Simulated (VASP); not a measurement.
# Si16HC16 (a cell with a defect) in VASP: a series of runs, part 2 of 2

VASP 6.6.1.

## (3) Single point, PBE, collinear spin

INCAR

```
SYSTEM = Si16HC16
PREC = Accurate
ENCUT = 520
EDIFF = 1E-6
ISMEAR = -1
SIGMA = 0.01
LREAL = Auto
LASPH = .True.
NELM = 200
ALGO = Normal
ISIF = 2
LWAVE = .False.
LCHARG = .True.
ISPIN = 2
MAGMOM = 0 0 0 0 0 0 0 0 0 0 0 0 0 0 0 0 0.02 0 0 0.1 0 0.01 0 0.02 0 0.01 0 0.35 0 0.03 0 0.1 0
LORBIT = 11
NUPDOWN = 1.0
GGA = PE
LELF = .True.
LVHAR = .True.
NBANDS = 90
GGA_COMPAT = .False.
```

KPOINTS

```
regular mesh
0
Gamma
  1 1 1
  0 0 0
```

POSCAR

```
Si16HC16
1.0
    6.1882622213      0.0000000589      0.0000000000
   -3.0941311616      5.3591922595      0.0000000000
    0.0000000000      0.0000000000     10.1293014700
Si C H
16 16 1
Direct
    0.3024725112      0.1965581644      0.9253498774
    0.1660198853      0.3329753294      0.4377500145
   -0.0036729920     -0.0020439882      0.6864405245
   -0.0001666038     -0.0028109931      0.1901996078
    0.3263089207      0.6565762274      0.9351244222
    0.1668815177      0.8325493870      0.4380761428
   -0.0012085508      0.5001865042      0.6878605045
   -0.0019750727      0.5009671842      0.1878737172
    0.8424363105      0.1727032488      0.9351047763
    0.6664177599      0.3320704308      0.4380738296
    0.4994845838     -0.0005022304      0.6868729854
    0.5016118060     -0.0026548662      0.1912898120
    0.8335619837      0.6654901412      0.9390277487
    0.6665434240      0.8324187752      0.4386584690
    0.5010599078      0.5026538954      0.6864474124
    0.5018318437      0.4991569734      0.1902088825
    0.3323444454      0.1666466404      0.7445340152
    0.1657556607      0.3332642152      0.2473429428
   -0.0001268211     -0.0008362362      0.4987928073
   -0.0044934550     -0.0098669010      0.0030767768
    0.3331726774      0.6686415206      0.7469790300
    0.1679337729      0.8333312978      0.2495881813
   -0.0004132986      0.4994053944      0.4990754835
   -0.0040409099      0.5030633042     -0.0006952135
    0.8303055995      0.1657941506      0.7469700594
    0.6656594387      0.3310277184      0.2495836744
    0.4997147369     -0.0007534401      0.4981022398
    0.5172438047     -0.0183123060      0.0062140938
    0.8324541115      0.6665601600      0.7490706853
    0.6682491857      0.8307462775      0.2516904636
    0.4998274252      0.4991029445      0.4987911327
    0.5088467453      0.5034888456      0.0030655375
    0.1616105669      0.3373776797      0.8757530147
```

Potentials or basis: VASP PAW PBE potentials, release 64 (Si, C, H).

Run with:

```sh
> cat potpaw_PBE.64/Si/POTCAR potpaw_PBE.64/C/POTCAR potpaw_PBE.64/H/POTCAR > POTCAR
> mpirun -np 1 vasp_gam > vasp.out
```

OUTCAR:

```text
SYSTEM = Si16HC16
   PREC = Accurate
   ENCUT = 520
   EDIFF = 1E-6
   ISMEAR = -1
   LREAL = Auto
   LASPH = .True.
   NELM = 200
   ISIF = 2
   ISPIN = 2
   LORBIT = 11
   NUPDOWN = 1.0
   GGA = PE

 ion  position               nearest neighbor table
   1  0.302  0.197  0.925-  33 1.59  32 1.85  20 1.85  17 1.86  28 2.44   5 2.78   9 2.78  15 2.94
                             3 2.94  13 3.12  13 3.12
   2  0.166  0.333  0.438-  23 1.89  31 1.89  19 1.89  18 1.93   4 3.09  16 3.09   6 3.09  10 3.09
                             3 3.09  15 3.09  14 3.09  14 3.09  10 3.10   6 3.10   7 3.10   8 3.11
   3  0.996  0.998  0.686-  29 1.89  25 1.89  17 1.89  19 1.90   1 2.94  15 3.06  14 3.07   9 3.07
                            11 3.08   7 3.09   2 3.09   6 3.09   7 3.10  11 3.11  13 3.12  15 3.12
   4  1.000  0.997  0.190-  22 1.88  30 1.88  18 1.89  20 1.90   8 3.07   6 3.08  16 3.08  12 3.08
                            14 3.09   2 3.09  13 3.10  12 3.10  16 3.11   8 3.12   9 3.14
   5  0.326  0.657  0.935-  33 1.81  24 1.89  28 1.89  21 1.91  32 1.93   1 2.78   9 2.99   7 3.06
                            15 3.07  13 3.08   8 3.11  13 3.11  11 3.11  16 3.14
   6  0.167  0.833  0.438-  27 1.88  23 1.89  19 1.89  22 1.91   4 3.08  12 3.08  11 3.09   2 3.09
                            10 3.09  14 3.09   3 3.09   7 3.09   8 3.10  14 3.10  10 3.10   2 3.10
   7  0.999  0.500  0.688-  29 1.89  21 1.89  25 1.89  23 1.91   9 3.06   5 3.06  15 3.09   3 3.09
                            11 3.09  11 3.09   6 3.09  10 3.09  13 3.10   3 3.10  15 3.10   2 3.10
   8  0.998  0.501  0.188-  26 1.89  22 1.89  18 1.90  24 1.91  16 3.07   4 3.07  13 3.08  12 3.09
                            12 3.09   6 3.10  10 3.10   2 3.11   5 3.11   9 3.11   4 3.12  16 3.12
   9  0.842  0.173  0.935-  33 1.81  24 1.89  28 1.89  25 1.91  20 1.93   1 2.78   5 2.99   7 3.06
                             3 3.07  13 3.08   8 3.11  13 3.11  11 3.11   4 3.14
  10  0.666  0.332  0.438-  27 1.88  23 1.89  31 1.89  26 1.91  16 3.08  12 3.08  11 3.09   2 3.09
                             6 3.09  14 3.09  15 3.09   7 3.09   8 3.10  14 3.10   6 3.10   2 3.10
  11  0.499  0.999  0.687-  25 1.87  21 1.87  17 1.88  27 1.91   3 3.08  15 3.08  10 3.09  14 3.09
                             6 3.09   7 3.09   7 3.09  15 3.11   3 3.11   9 3.11   5 3.11
  12  0.502  0.997  0.191-  28 1.88  22 1.88  26 1.88  30 1.89  14 3.07  10 3.08   6 3.08  16 3.08
                             4 3.08   8 3.09   8 3.09   4 3.10  16 3.10
  13  0.834  0.665  0.939-  24 1.84  20 1.86  32 1.86  29 1.92   8 3.08   5 3.08   9 3.08   7 3.10
                             4 3.10  16 3.10   9 3.11   5 3.11   1 3.12   1 3.12   3 3.12  15 3.12
  14  0.667  0.832  0.439-  27 1.89  31 1.89  19 1.89  30 1.89  12 3.07  15 3.07   3 3.07  16 3.09
                             4 3.09  11 3.09  10 3.09   6 3.09   2 3.09   2 3.09   6 3.10  10 3.10
  15  0.501  0.503  0.686-  29 1.89  21 1.89  17 1.89  31 1.90   1 2.94   3 3.06  14 3.07   5 3.07
                            11 3.08   7 3.09   2 3.09  10 3.09   7 3.10  11 3.11  13 3.12   3 3.12
  16  0.502  0.499  0.190-  26 1.88  30 1.88  18 1.89  32 1.90   8 3.07  10 3.08   4 3.08  12 3.08
[... 432 lines left out ...]
  Total       22.0108590     23.8435424     -7.4067649      1.5678158     -0.5564803      0.9678185
  in kB      104.9784191    113.7192051    -35.3257665      7.4775286     -2.6540726      4.6159062
  external PRESSURE =      61.1239525 kB  Pullay stress =       0.0000000 kB

 VOLUME and BASIS-vectors are now :
 -----------------------------------------------------------------------------
  energy-cutoff  :      520.00
  volume of cell :      335.93
      direct lattice vectors                 reciprocal lattice vectors
     6.188262221  0.000000059  0.000000000     0.161596254  0.093297643  0.000000000
    -3.094131162  5.359192260  0.000000000    -0.000000002  0.186595283  0.000000000
     0.000000000  0.000000000 10.129301470     0.000000000  0.000000000  0.098723491

 POSITION                                       TOTAL-FORCE (eV/Angst)
 -----------------------------------------------------------------------------------
      1.26360      1.05339      9.37315        -0.011530      0.002953     -0.008308
     -0.00289      1.78448      4.43410         0.000837     -0.000885      0.011244
      3.07773      5.34824      6.95316        -0.002193      0.002645     -0.002459
      3.10180      5.34413      1.92659         0.000495     -0.000352     -0.003914
     -0.01225      3.51872      9.47216        -0.005048     -0.011501     -0.004267
     -1.54331      4.46179      4.43741         0.001097      0.003608      0.013602
[... 25 lines left out ...]
      1.59102      2.69829      0.03105         0.007942      0.004049     -0.001125
     -0.04380      1.80807      8.87077        -0.004420      0.000934      0.001413
 -----------------------------------------------------------------------------------
    total drift:                               -0.006270      0.041323      0.014190

  FREE ENERGIE OF THE ION-ELECTRON SYSTEM (eV)
  ---------------------------------------------------
  free  energy   TOTEN  =      -222.3406546403 eV

  energy  without entropy=     -222.3406546403  energy(sigma->0) =     -222.34065464

 total charge

# of ion       s       p       d       tot
------------------------------------------
    1        0.685   0.978   0.000   1.663
    2        0.669   0.980   0.000   1.649
    3        0.668   0.982   0.000   1.650
    4        0.662   0.984   0.000   1.646
    5        0.669   0.961   0.000   1.629
    6        0.668   0.987   0.000   1.655
[... 25 lines left out ...]
   32        0.809   1.763   0.000   2.571
   33        0.630   0.026   0.000   0.656
--------------------------------------------------
tot         24.036  44.140   0.000  68.176

 magnetization (x)

# of ion       s       p       d       tot
------------------------------------------
    1        0.001   0.001   0.000   0.003
    2       -0.000  -0.000   0.000  -0.000
    3       -0.000   0.000   0.000   0.000
    4       -0.001  -0.002   0.000  -0.002
    5       -0.002   0.001   0.000  -0.001
    6       -0.000  -0.000   0.000  -0.001
[... 25 lines left out ...]
   32        0.004   0.079   0.000   0.083
   33       -0.001  -0.000   0.000  -0.001
--------------------------------------------------
tot          0.017   0.507   0.000   0.524
```

stdout:

```text
POSCAR found type information on POSCAR SiC H
 POSCAR found :  3 types and      33 ions
 scaLAPACK will be used
 LDA part: xc-table for (Slater+PW92), standard interpolation
 POSCAR, INCAR and KPOINTS ok, starting setup
 FFT: planning ... GRIDC
 FFT: planning ... GRID_SOFT
 FFT: planning ... GRID
 WAVECAR not read
 entering main loop
```

Run time: 2.3 min. Hardware: 1 thread of Intel Xeon (Emerald Rapids), shared host; peak memory 0.55 GiB.

What came out:

```yaml
Free_energy: -222.3407 eV
Pressure: 6.1 GPa
Largest_force: 0.025 eV/Å
Net_moment: 1.00 μB per cell
Site_moments: Si +0.00, -0.00, -0.01 (each value once); C +0.01, +0.00, +0.08, -0.00, +0.02, +0.29, +0.03 (each value once); H -0.00 μB
Valence_electrons_inside_the_program's_atomic_spheres: Si 1.66, 1.65, 1.63, 1.64, 1.67, 1.68 (each value once); C 2.58, 2.56, 2.57, 2.47 (each value once); H 0.66
```

Forces on the atoms (eV/Å):
```
Si  -0.012  0.003 -0.008
Si   0.001 -0.001  0.011
Si  -0.002  0.003 -0.002
Si   0.000  0.000 -0.004
Si  -0.005 -0.012 -0.004
Si   0.001  0.004  0.014
Si   0.009 -0.004 -0.003
Si  -0.001  0.000 -0.005
Si   0.003  0.007  0.000
Si  -0.001  0.000  0.014
Si  -0.002 -0.001 -0.008
Si  -0.003  0.001  0.014
Si  -0.009  0.000  0.006
Si  -0.004  0.004  0.017
Si  -0.008 -0.001 -0.005
Si  -0.003 -0.001 -0.008
C   -0.001 -0.002  0.003
C    0.004 -0.002  0.001
C   -0.002  0.004  0.000
C    0.001 -0.001 -0.004
C    0.000 -0.009  0.006
C   -0.004  0.001 -0.010
C    0.002 -0.004 -0.004
C    0.019 -0.013 -0.009
C    0.013  0.006  0.007
C   -0.002  0.003 -0.007
C    0.003  0.004  0.013
C   -0.002  0.004 -0.005
C    0.008 -0.002 -0.002
C   -0.007  0.003 -0.015
C   -0.002  0.003  0.000
C    0.008  0.004 -0.001
H   -0.004  0.001  0.001
```

Caveat: the k points lie up to 1.17 Å⁻¹ apart, too coarse for converged energies, forces and pressures; the total moment is fixed, so each spin has its own Fermi level and the state may be an excited one.

## (4) Single point, PBE, collinear spin

INCAR

```
SYSTEM = Si16HC16
  PREC = Accurate
  ENCUT = 520
  EDIFF = 1E-6
  ISMEAR = -1
  SIGMA = 0.01
  LREAL = Auto
  LASPH = .TRUE.
  NELM = 200
  ALGO = Normal
  ISIF = 2
  LWAVE = .FALSE.
  LCHARG = .FALSE.
  ISPIN = 2
  MAGMOM = 0 0.01 0.02 0.01 0 0.01 0.01 0 0 0.01 0.01 0 0 0.01 0.03 0 0.01 0 0.02 0.01 0.02 0 0 0 0.01 0.02 0 0 0 0 0 0 0
  LORBIT = 11
  NUPDOWN = 1.0
  GGA = PE
  NBANDS = 90
  GGA_COMPAT = .FALSE.
```

KPOINTS

```
Automatic mesh
0
G
  1 1 1
  0 0 0
```

POSCAR

```
Si16HC16
1.0
    6.1882622200      0.0000000600      0.0000000000
   -3.0941311600      5.3591922600      0.0000000000
    0.0000000000      0.0000000000     10.1293014700
Si C H
16 16 1
Direct
    0.3024724338      0.1965581623      0.9253498899
    0.1660198632      0.3329753634      0.4377500278
   -0.0036729689     -0.0020439647      0.6864405231
   -0.0001665705     -0.0028110579      0.1901995913
    0.3263088642      0.6565761797      0.9351244040
    0.1668815614      0.8325493421      0.4380761115
   -0.0012084402      0.5001865710      0.6878604631
   -0.0019750437      0.5009670991      0.1878737646
    0.8424362670      0.1727032554      0.9351047580
    0.6664176686      0.3320703706      0.4380738408
    0.4994846123     -0.0005023201      0.6868730307
    0.5016118148     -0.0026548833      0.1912897948
    0.8335619586      0.6654902039      0.9390277334
    0.6665434580      0.8324187198      0.4386584814
    0.5010599148      0.5026539149      0.6864474338
    0.5018318404      0.4991569326      0.1902088713
    0.3323444055      0.1666465648      0.7445340651
    0.1657556110      0.3332642129      0.2473429197
   -0.0001268020     -0.0008363201      0.4987928353
   -0.0044934595     -0.0098669720      0.0030768163
    0.3331725793      0.6686414307      0.7469790511
    0.1679338237      0.8333313629      0.2495881880
   -0.0004131908      0.4994054832      0.4990754807
   -0.0040408978      0.5030633106     -0.0006952108
    0.8303056323      0.1657941919      0.7469700672
    0.6656594212      0.3310276762      0.2495836468
    0.4997147070     -0.0007534774      0.4981022645
    0.5172438221     -0.0183122803      0.0062140514
    0.8324541398      0.6665601413      0.7490707057
    0.6682491403      0.8307462662      0.2516905048
    0.4998274241      0.4991030066      0.4987911570
    0.5088468573      0.5034889287      0.0030655618
    0.1616106165      0.3373777059      0.8757529852
```

Run with:

```sh
> cat potpaw_PBE.64/Si/POTCAR potpaw_PBE.64/C/POTCAR potpaw_PBE.64/H/POTCAR > POTCAR
> mpirun -np 1 vasp_gam > vasp.out
```

Run time: 2.8 min. Hardware: 1 thread of Intel Xeon 8481C, shared host; peak memory 0.55 GiB.

The run converged. Its results:

```yaml
Free_energy: -222.3407 eV
Pressure: 6.1 GPa
Largest_force: 0.025 eV/Å
Net_moment: 1.00 μB per cell
Site_moments: Si +0.00, -0.00, -0.01 (each value once); C +0.01, +0.00, +0.08, -0.00, +0.02, +0.29, +0.03 (each value once); H -0.00 μB
Valence_electrons_inside_the_program's_atomic_spheres: Si 1.66, 1.65, 1.63, 1.64, 1.67, 1.68 (each value once); C 2.58, 2.56, 2.57, 2.47 (each value once); H 0.66
```

Forces on the atoms (eV/Å):
```
Si  -0.012  0.003 -0.008
Si   0.001 -0.001  0.011
Si  -0.002  0.003 -0.002
Si   0.000  0.000 -0.004
Si  -0.005 -0.012 -0.004
Si   0.001  0.004  0.014
Si   0.009 -0.004 -0.003
Si  -0.001  0.000 -0.005
Si   0.003  0.007  0.000
Si  -0.001  0.000  0.014
Si  -0.002 -0.001 -0.008
Si  -0.003  0.001  0.014
Si  -0.009  0.000  0.006
Si  -0.004  0.004  0.017
Si  -0.008 -0.001 -0.005
Si  -0.003 -0.001 -0.008
C   -0.001 -0.002  0.003
C    0.004 -0.002  0.001
C   -0.002  0.004  0.000
C    0.001 -0.001 -0.004
C    0.000 -0.009  0.006
C   -0.004  0.001 -0.010
C    0.002 -0.004 -0.004
C    0.019 -0.013 -0.009
C    0.013  0.006  0.007
C   -0.002  0.003 -0.007
C    0.003  0.004  0.013
C   -0.002  0.004 -0.005
C    0.008 -0.002 -0.002
C   -0.007  0.003 -0.015
C   -0.002  0.003  0.000
C    0.008  0.004 -0.001
H   -0.004  0.001  0.001
```

Stress tensor (GPa, compression positive):
```
10.50  0.75  0.46
 0.75 11.37 -0.27
 0.46 -0.27 -3.53
```

Caveat: the k points lie up to 1.17 Å⁻¹ apart, too coarse for converged energies, forces and pressures; the total moment is fixed, so each spin has its own Fermi level and the state may be an excited one.

## (5) Single point, PBE

INCAR

```
SYSTEM = Si16HC16
PREC = Accurate ; ENCUT = 520
EDIFF = 1E-6 ; ISMEAR = -1
SIGMA = 0.01 ; LREAL = Auto
LASPH = .True. ; NELM = 120
ALGO = Normal ; ISIF = 2
LWAVE = .False. ; LCHARG = .False.
GGA = PE ; NELECT = 128.0
NBANDS = 86 ; GGA_COMPAT = .False.
```

KPOINTS

```
regular mesh
0
Gamma
  1 1 1
  0 0 0
```

POSCAR

```
Si16HC16
1.0
    6.1882622213      0.0000000589      0.0000000000
   -3.0941311616      5.3591922595      0.0000000000
    0.0000000000      0.0000000000     10.1293014700
Si C H
16 16 1
Direct
    0.3251190498      0.1692973236      0.9334402677
    0.1663212723      0.3326927307      0.4376295529
   -0.0009904646     -0.0019870490      0.6868010808
   -0.0018092739     -0.0036609750      0.1883621302
    0.2935907130      0.5873352556      0.9194049307
    0.1667600172      0.8342166132      0.4389953021
   -0.0046863814      0.4977915362      0.6847403024
    0.0024879172      0.5032118257      0.1907669080
    0.8442718128      0.1692197027      0.9334066790
    0.6670845573      0.3342571764      0.4397964077
    0.4995644096     -0.0008098340      0.6859631454
    0.5023560068      0.0046370366      0.1966745867
    0.8347554665      0.6695893609      0.9357951541
    0.6674539572      0.8342119686      0.4390079901
    0.5023965742      0.4977946293      0.6847523577
    0.5006851614      0.5032287136      0.1907594009
    0.3343370311      0.1638579561      0.7470949389
    0.1655332241      0.3311231645      0.2465659869
    0.0005360038      0.0010521473      0.4990932554
   -0.0035269405     -0.0071949445     -0.0010696247
    0.3324580372      0.6650203735      0.7430373276
    0.1693842099      0.8353978926      0.2500030844
    0.0000689129      0.5001125777      0.4979267716
   -0.0011465159      0.5115624144      0.0031718675
    0.8295135985      0.1638413480      0.7470573704
    0.6717037790      0.3434861197      0.2517441349
    0.5001021530      0.0002142629      0.4979088350
    0.5334164225      0.0666350113      0.0147083567
    0.8330478058      0.6661704814      0.7474087080
    0.6660682038      0.8353833531      0.2500175997
    0.4999816318      0.5001158351      0.4979326322
    0.5125558249      0.5116433051      0.0031678696
    0.1577136516      0.3155448387      0.8700246512
```

Run with:

```sh
> cat potpaw_PBE.64/Si/POTCAR potpaw_PBE.64/C/POTCAR potpaw_PBE.64/H/POTCAR > POTCAR
> mpirun -np 1 vasp_gam > vasp.out
```

It took 65 s on 1 thread of Intel Xeon 8481C, shared host; peak memory 0.4 GiB.

Results (log left out):

* Free energy: -230.9158 eV
* Largest force: 0.023 eV/Å

Forces on the atoms (eV/Å):
```
Si  -0.005 -0.002  0.003
Si  -0.001  0.004  0.003
Si  -0.001  0.006  0.008
Si  -0.001 -0.004 -0.007
Si   0.000 -0.022 -0.003
Si   0.004 -0.004 -0.001
Si   0.001 -0.002  0.003
Si  -0.006 -0.003 -0.002
Si   0.002  0.001  0.002
Si   0.001 -0.003 -0.004
Si   0.002  0.004  0.005
Si   0.000 -0.002 -0.007
Si  -0.002 -0.002  0.005
Si  -0.004 -0.003 -0.001
Si   0.000 -0.001  0.003
Si   0.004 -0.003 -0.001
C   -0.002  0.006 -0.001
C    0.001  0.005  0.005
C   -0.001 -0.007 -0.010
C   -0.001  0.014  0.003
C    0.001  0.004 -0.017
C   -0.004 -0.001 -0.002
C   -0.004  0.000  0.011
C   -0.001  0.005 -0.009
C   -0.001  0.005  0.002
C    0.003 -0.002 -0.008
C   -0.001  0.000  0.015
C   -0.003 -0.004 -0.004
C    0.000  0.001  0.010
C    0.003 -0.001 -0.002
C    0.005 -0.001  0.012
C    0.007  0.005 -0.010
H    0.001  0.006 -0.001
```

Levels at points of the mesh, in eV from the Fermi level:
```
           k point  band 61  band 62  band 63  band 64  band 65  band 66  band 67  band 68
(0.00, 0.00, 0.00)    -0.86    -0.46    -0.28    -0.28     0.29     1.86     1.88     2.07
```

Caveat: the k points lie up to 1.17 Å⁻¹ apart, too coarse for converged energies, forces and pressures; the cell carries a net charge on a neutralising background, which shifts energy and pressure; the cell is charged against a uniform background, so pressure and absolute levels hang on convention.
